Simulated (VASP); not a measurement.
# AlN (Cmc2_1) in VASP: further runs, part 2 of 2

VASP 6.6.1. The steps go on from the part before.

### Step 3. Relaxation of the atoms, PBEsol (strained cell)

INCAR

```
PREC     = Accurate       # precision mode
ENCUT    = 520            # plane-wave cutoff, eV
EDIFF    = 1E-7           # SCF threshold, eV
ISMEAR   = 0              # smearing method
SIGMA    = 0.02           # smearing width, eV
LREAL    = F              # projectors in reciprocal space
LASPH    = T              # aspherical terms in the spheres
NELM     = 120            # most SCF steps
ALGO     = Normal         # electronic algorithm
ISIF     = 2              # what is computed and relaxed
LWAVE    = F              # write WAVECAR
LCHARG   = F              # write CHGCAR
GGA      = PS             # functional
IBRION   = 2              # ionic algorithm
NSW      = 60             # ionic steps
EDIFFG   = -0.002         # ionic threshold
GGA_COMPAT= F            
NELMIN   = 4
```

KPOINTS

```
Automatic mesh
0
Gamma
  8 8 4
```

POSCAR

```
AlN
1.0
    3.1449155732      0.0000000000      0.0000000000
   -1.5724577866      2.6882595769      0.0000000000
    0.0000000000      0.0000000000      4.9721524758
Al N
2 2
Direct
    0.3329483066      0.6658966132     -0.0005035803
    0.6670516934      0.3341033868      0.4994964197
    0.3320737073      0.6641474145      0.3825035803
    0.6679262927      0.3358525855      0.8825035803
```

Potentials or basis: VASP PAW PBE potentials, release 64 (Al, N).

Command:

```
cat potpaw_PBE.64/Al/POTCAR potpaw_PBE.64/N/POTCAR > POTCAR
mpirun -np 1 vasp_std > vasp.out
```

OUTCAR:

```text
PREC = Accurate
   ENCUT = 520
   EDIFF = 1E-7
   ISMEAR = 0
   LREAL = F
   LASPH = T
   NELM = 120
   ISIF = 2
   GGA = PS
   IBRION = 2
   NSW = 60
   EDIFFG = -0.002
   NELMIN = 4

 ion  position               nearest neighbor table
   1  0.333  0.666  0.999-   4 1.89   4 1.90   4 1.90   3 1.90   2 3.07   2 3.07   2 3.07   2 3.07
                             2 3.07   2 3.07
   2  0.667  0.334  0.499-   3 1.89   3 1.90   3 1.90   4 1.90   1 3.07   1 3.07   1 3.07   1 3.07
                             1 3.07   1 3.07
   3  0.332  0.664  0.383-   2 1.89   2 1.90   2 1.90   1 1.90
   4  0.668  0.336  0.883-   1 1.89   1 1.90   1 1.90   2 1.90

  Warning from LATTYP: Monoclinic adjustment (A1->A3, A2->A1, A3->A2)!
  LATTYP: Found a base centered orthorhombic cell.
 ALAT       =     3.1449155732
 B/A-ratio  =     1.7095909345
 C/A-ratio  =     1.5810130225

  Lattice vectors:

 A1 = (   1.5724577866,  -2.6882595769,   0.0000000000)
 A2 = (   1.5724577866,   2.6882595769,   0.0000000000)
 A3 = (   0.0000000000,   0.0000000000,   4.9721524758)

Analysis of symmetry for initial positions (statically):
=====================================================================
 Subroutine PRICEL returns:
 Original cell was already a primitive cell.

 Routine SETGRP: Setting up the symmetry group for a
 base centered orthorhombic supercell.

 Subroutine GETGRP returns: Found  4 space group operations
 (whereof  2 operations were pure point group operations)
 out of a pool of  8 trial point group operations.

The static configuration has the point symmetry C_1h.
 The point group associated with its full space group is C_2v.

Analysis of symmetry for dynamics (positions and initial velocities):
=====================================================================
 Subroutine PRICEL returns:
 Original cell was already a primitive cell.

 Routine SETGRP: Setting up the symmetry group for a
 base centered orthorhombic supercell.

 Subroutine GETGRP returns: Found  4 space group operations
 (whereof  2 operations were pure point group operations)
[... 193 lines left out ...]

 number of electron      15.9999998 magnetization

 Free energy of the ion-electron system (eV)
  ---------------------------------------------------
  ext. energy  EPLUGINS =         0.00000000
  ---------------------------------------------------
  free energy    TOTEN  =       -31.30838058 eV

  energy without entropy =      -31.30838058  energy(sigma->0) =      -31.30838058

 E-fermi :   6.1328     XC(G=0): -11.0794

 val. band max:        6.0430279075   @ k =   0.0000   0.0000   0.0000
 cond. band min:      10.0823031374   @ k =   0.0000   0.0000   0.0000
 fundamental gap:      4.0392752299
 Fermi energy:         6.1327566652

 k-point     1 :       0.0000    0.0000    0.0000
  band No.  band energies     occupation
      1      -9.1270      2.00000
      2      -6.9375      2.00000
      3      -0.0004      2.00000
      4       5.0435      2.00000
      5       5.1611      2.00000
      6       5.7306      2.00000
      7       5.8134      2.00000
      8       6.0430      2.00000
      9      10.0823      0.00000
     10      12.4583      0.00000
     11      16.4984      0.00000
     12      16.8047      0.00000
[... 331 lines left out ...]
 k-point    24 :       0.2500    0.0000    0.2500
  band No.  band energies     occupation
      1      -8.1713      2.00000
      2      -6.9152      2.00000
      3       1.2053      2.00000
      4       2.7057      2.00000
      5       3.3105      2.00000
      6       4.5827      2.00000
      7       5.3888      2.00000
      8       5.4078      2.00000
      9      11.9009      0.00000
     10      13.2707      0.00000
     11      14.4443      0.00000
     12      15.8051      0.00000

 [... further k-points ...]

------------------------ aborting loop because EDIFF is reached ----------------------------------------

  FORCE on cell =-STRESS in cart. coord.  units (eV):
  Direction    XX          YY          ZZ          XY          YZ          ZX
  --------------------------------------------------------------------------------------
  -------------------------------------------------------------------------------------
  Total       -0.8093779      0.0014260      0.0057870      0.0000000      0.0000000      0.0000000
  in kB      -30.8487312      0.0543505      0.2205675      0.0000000      0.0000000      0.0000000
  external PRESSURE =     -10.1912711 kB  Pullay stress =       0.0000000 kB

 VOLUME and BASIS-vectors are now :
 -----------------------------------------------------------------------------
  energy-cutoff  :      520.00
  volume of cell :       42.04
      direct lattice vectors                 reciprocal lattice vectors
     3.144915573  0.000000000  0.000000000     0.317973560  0.185993944  0.000000000
    -1.572457787  2.688259577  0.000000000     0.000000000  0.371987887  0.000000000
     0.000000000  0.000000000  4.972152476     0.000000000  0.000000000  0.201120140

 POSITION                                       TOTAL-FORCE (eV/Angst)
 -----------------------------------------------------------------------------------
      0.00000      1.78999      4.96948        -0.000000      0.001148      0.000809
      1.57246      0.89827      2.48340         0.000000     -0.001148      0.000809
      0.00000      1.78526      1.90204         0.000000      0.000916     -0.000809
      1.57246      0.90300      4.38811        -0.000000     -0.000916     -0.000809
 -----------------------------------------------------------------------------------
    total drift:                                0.000000      0.000000     -0.000490

  FREE ENERGIE OF THE ION-ELECTRON SYSTEM (eV)
  ---------------------------------------------------
  free  energy   TOTEN  =       -31.3083805840 eV

  energy  without entropy=      -31.3083805840  energy(sigma->0) =      -31.30838058

 reached required accuracy - stopping structural energy minimisation
```

OSZICAR:

```text
N       E                     dE             d eps       ncg     rms          rms(c)
DAV:   1     0.513653350217E+02    0.51365E+02   -0.75649E+03  1512   0.119E+03
DAV:   2    -0.317185307520E+02   -0.83084E+02   -0.76625E+02  2316   0.224E+02
DAV:   3    -0.357022822118E+02   -0.39838E+01   -0.39663E+01  1960   0.529E+01
[... 12 lines left out ...]
       N       E                     dE             d eps       ncg     rms          rms(c)
DAV:   1    -0.313083804092E+02   -0.12865E-05   -0.43779E-04  1516   0.194E-01    0.335E-03
DAV:   2    -0.313083807732E+02   -0.36403E-06   -0.65997E-06  1904   0.223E-02    0.213E-03
DAV:   3    -0.313083805946E+02    0.17856E-06   -0.17611E-07  1188   0.517E-03    0.821E-04
DAV:   4    -0.313083805840E+02    0.10633E-07   -0.18170E-07   908   0.383E-03
   2 F= -.31308381E+02 E0= -.31308381E+02  d E =-.146882E-05
```

CONTCAR:

```text
AlN
   1.00000000000000
     3.1449155732000000    0.0000000000000000    0.0000000000000000
    -1.5724577866000000    2.6882595769000002    0.0000000000000000
     0.0000000000000000    0.0000000000000000    4.9721524757999997
  Al              N
     2     2
Direct
     0.3329267853848679    0.6658535707697287    0.9994619853808944
     0.6670732146151321    0.3341464292302713    0.4994619853808944
     0.3320472721169127    0.6640945441338306    0.3825380146191106
     0.6679527278830873    0.3359054558661694    0.8825380146191106

  0.00000000E+00  0.00000000E+00  0.00000000E+00
  0.00000000E+00  0.00000000E+00  0.00000000E+00
  0.00000000E+00  0.00000000E+00  0.00000000E+00
  0.00000000E+00  0.00000000E+00  0.00000000E+00
```

Wall time 53 s (1 thread of Oxide Virtual Turin-like, shared host); peak memory 0.13 GiB.

What came out:

| Item | Value |
| --- | --- |
| Free energy | -31.3084 eV |
| Energy gained by relaxing | 0.0 meV/atom |
| Ionic steps | 2 |
| Pressure after relaxing | -1.0 GPa |
| Band gap on the k mesh | 4.04 eV |

Final structure:
```cif
data_structure
_symmetry_space_group_name_H-M 'P 1'
_symmetry_Int_Tables_number 1
_cell_length_a 3.1449
_cell_length_b 3.1144
_cell_length_c 4.9722
_cell_angle_alpha 90.000
_cell_angle_beta 90.000
_cell_angle_gamma 120.325
_cell_volume 42.04
loop_
_atom_site_label
_atom_site_type_symbol
_atom_site_fract_x
_atom_site_fract_y
_atom_site_fract_z
_atom_site_occupancy
Al1 Al 0.33293 0.66585 0.99946 1
Al2 Al 0.66707 0.33415 0.49946 1
N1 N 0.33205 0.66409 0.38254 1
N2 N 0.66795 0.33591 0.88254 1
```

Levels at points of the mesh, in eV from the valence-band top:
```csv
k point,band 6,band 7,band 8,band 9,band 10,band 11
"(0.00, 0.00, 0.00)",-0.31,-0.23,0.00,4.04,6.42,10.46
"(0.50, 0.00, 0.00)",-2.12,-1.84,-0.70,5.64,5.70,8.04
"(0.00, 0.50, 0.00)",-2.27,-1.79,-0.82,5.48,5.61,7.90
"(0.00, 0.00, 0.50)",-0.67,-0.56,-0.56,6.27,6.27,10.14
"(0.50, 0.00, 0.50)",-1.49,-1.39,-1.39,5.15,5.15,9.09
"(0.00, 0.50, 0.50)",-1.63,-1.39,-1.39,5.12,5.12,9.01
```

Caveat: the cell differs from its parent crystal (strained cell); the PAW data sets were made with another functional, which shifts forces and pressure a little.

### Step 4. Relaxation of the atoms, PBEsol (strained cell)

INCAR

```
SYSTEM = AlN
ALGO = Normal
EDIFF = 1E-7
EDIFFG = -0.002
ENCUT = 520
GGA = PS
GGA_COMPAT = .FALSE.
IBRION = 2
ISIF = 2
ISMEAR = 0
LASPH = .TRUE.
LCHARG = .FALSE.
LREAL = .FALSE.
LWAVE = .FALSE.
NELM = 120
NELMIN = 4
NSW = 60
PREC = Accurate
SIGMA = 0.02
```

KPOINTS

```
k-points
0
G
  8 8 4
  0 0 0
```

POSCAR

```
AlN
1.0
    3.1449155732      0.0000000000      0.0000000000
   -1.5724577866      2.6884640622      0.0000000000
    0.0000000000      0.0000000000      4.9728848941
Al N
2 2
Direct
    0.3329515962      0.6659031925     -0.0005091147
    0.6670484038      0.3340968075      0.4994908853
    0.3320628250      0.6641256499      0.3825091147
    0.6679371750      0.3358743501      0.8825091147
```

Command:

```
cat potpaw_PBE.64/Al/POTCAR potpaw_PBE.64/N/POTCAR > POTCAR
mpirun -np 1 vasp_std > vasp.out
```

It took 28 s on 1 thread of Oxide Virtual Turin-like, shared host; peak memory 0.14 GiB.

The run converged. Its results:

- Free energy: -31.3084 eV
- Pressure after relaxing: -1.1 GPa
- Band gap on the k mesh: 4.04 eV

Stress tensor (GPa, compression positive):
```
-3.13  0.00  0.00
 0.00 -0.03  0.00
 0.00  0.00 -0.02
```

Final structure:
```xyz
4
Lattice="3.1449 0.0000 0.0000 -1.5725 2.6885 0.0000 0.0000 0.0000 4.9729" Properties=species:S:1:pos:R:3 pbc="T T T"
Al    0.0000    1.7903    4.9704
Al    1.5725    0.8982    2.4839
N     0.0000    1.7855    1.9022
N     1.5725    0.9030    4.3886
```

Levels at points of the mesh, in eV from the valence-band top:
| k point | band 5 | band 6 | band 7 | band 8 | band 9 | band 10 | band 11 | band 12 |
| --- | --- | --- | --- | --- | --- | --- | --- | --- |
| (0.00, 0.00, 0.00) | -0.88 | -0.31 | -0.23 | 0.00 | 4.04 | 6.42 | 10.45 | 10.76 |
| (0.50, 0.00, 0.00) | -3.41 | -2.12 | -1.84 | -0.70 | 5.65 | 5.70 | 8.03 | 10.07 |
| (0.00, 0.50, 0.00) | -3.37 | -2.27 | -1.79 | -0.81 | 5.48 | 5.61 | 7.90 | 10.13 |
| (0.00, 0.00, 0.50) | -0.66 | -0.66 | -0.56 | -0.56 | 6.27 | 6.27 | 10.14 | 10.14 |
| (0.50, 0.00, 0.50) | -1.49 | -1.49 | -1.38 | -1.38 | 5.15 | 5.15 | 9.09 | 9.09 |
| (0.00, 0.50, 0.50) | -1.62 | -1.62 | -1.39 | -1.39 | 5.12 | 5.12 | 9.01 | 9.01 |

Caveat: the cell differs from its parent crystal (strained cell); the PAW data sets were made with another functional, which shifts forces and pressure a little.

### Step 5. Overview

```csv
cell,gap on the mesh (eV),pressure (GPa)
"atoms relaxed from a = 3.145, b = 3.115, c = 4.974 Å, angles 90.0, 90.0, 120.3°, 4 atoms",4.04,-1.1
"atoms relaxed from a = 3.145, b = 3.114, c = 4.972 Å, angles 90.0, 90.0, 120.3°, 4 atoms",4.04,-1.0
"atoms relaxed from a = 3.145, b = 3.115, c = 4.973 Å, angles 90.0, 90.0, 120.3°, 4 atoms",4.04,-1.1
```

Alike in all rows: task relaxation of the atoms; level PBEsol; potentials or basis VASP PAW PBE potentials, release 64 (Al, N); no spin polarisation; k mesh 8 × 8 × 4; cutoff (eV) 520; smearing gaussian 0.02 eV.

Caveats: the PAW data sets were made with another functional, which shifts forces and pressure a little.

Absolute energies hang on the potentials; compare differences alone.
